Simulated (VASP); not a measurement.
Here is a VASP 6.6.1 calculation.

File INCAR:

```
PREC = Accurate
ENCUT = 600
EDIFF = 1E-7
ISMEAR = -1
SIGMA = 0.05
LREAL = False
LASPH = True
NELM = 120
ALGO = Normal
ISIF = 8
LWAVE = False
LCHARG = False
GGA = PS
IBRION = 2
NSW = 50
EDIFFG = -0.02
GGA_COMPAT = False
NELMIN = 4
```

The input KPOINTS:

```
Automatic mesh
0
Gamma
  8 8 5
```

Contents of POSCAR:

```
Mg
1.0
    3.2093000000      0.0000000000      0.0000000000
   -1.6046500000      2.7793353300      0.0000000000
    0.0000000000      0.0000000000      5.2103000000
Mg
2
Direct
    0.3333333333      0.6666666667      0.2500000000
    0.6666666667      0.3333333333      0.7500000000
```

Potentials or basis: VASP PAW PBE potentials, release 64 (Mg).

Launch:

```bash
$ cat potpaw_PBE.64/Mg/POTCAR > POTCAR
$ mpirun -np 1 vasp_std > vasp.out
```

(1) Predict the relaxed cell.

(2) What does it give for the relaxed volume?

(3) Predict the band gap on the k mesh.

## Answers

(1) a = 3.176 Å, b = 3.176 Å, c = 5.156 Å, α = 90.00°, β = 90.00°, γ = 120.00°.

(2) 22.51 Å³/atom.

(3) zero (bands 2 and 3 overlap by 2.24 eV).

Caveat: the PAW data sets were made with another functional, which shifts forces and pressure a little.

Run time: the PBEsol cell relaxation behind this (2 atoms in its input) took 28 s (wall time) on one MPI rank of Intel Xeon 8481C. The host was shared with other jobs, which can slow a run.
